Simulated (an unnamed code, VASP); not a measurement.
**RbNa3Te2: VASP beside the unnamed code**

```
Rb Na Te
1.0
     5.22133    0.00000    0.00000
    -2.61067    4.52181    0.00000
     0.00000    0.00000    8.66342
Rb Na Te
1 3 2
Direct
  0.00000 0.00000 0.00000
  0.33333 0.66667 0.34092
  0.66667 0.33333 0.65908
  0.00000 0.00000 0.50000
  0.33333 0.66667 0.71565
  0.66667 0.33333 0.28435
```

Change from the starting cell: species swapped into the InSn2Te3 type (P-3m1, No. 164).

Alike in both runs: functional PBE; k mesh 6 × 6 × 2; occupations gaussian, width 0.1 eV; no spin polarisation.

The unnamed code relaxed the structure, and its values are those at the end. VASP's run is a single point on that final structure, the one shown.

|  | VASP | unnamed code |
| --- | --- | --- |
| version | VASP 6.6.1 | unnamed code |
| potentials or method | VASP PAW PBE potentials, release 64 (Rb_sv, Na_pv, Te) | scalar-relativistic, plane waves, PAW |
| plane-wave cutoff (eV) | 520 | 420 |
| valence electrons in the cell | 42 | 68 |

```csv
,VASP,unnamed code,unnamed code less VASP
gap on the k mesh at the Fermi level (eV),1.74,1.74,+0.003
least direct gap on the mesh (eV),1.74,1.74,+0.003
pressure (GPa),0.2,0.2,-0.03
rms of the force components (eV/Å),0.003,0.003,-0.0007
```

VASP's potentials hold 42 valence electrons a cell and the unnamed code's 68, so a difference there can come from the potentials and not from the codes.

Spin-orbit coupling is off throughout.

Cost of the runs:

- unnamed code: 147 s of wall time on 1 thread of an Intel Xeon Platinum 8259CL (Skylake/Cascade Lake), started by `dft run input.yaml --threads 1 --pin off --max-ram 2560MiB --backend cpu --events-out ev --progress --plain --runs-dir out`.

Each run was timed once on a host shared with other jobs, which can slow it. The unnamed code's time covers its whole relaxation, of 16 steps. The unnamed code was a development build.
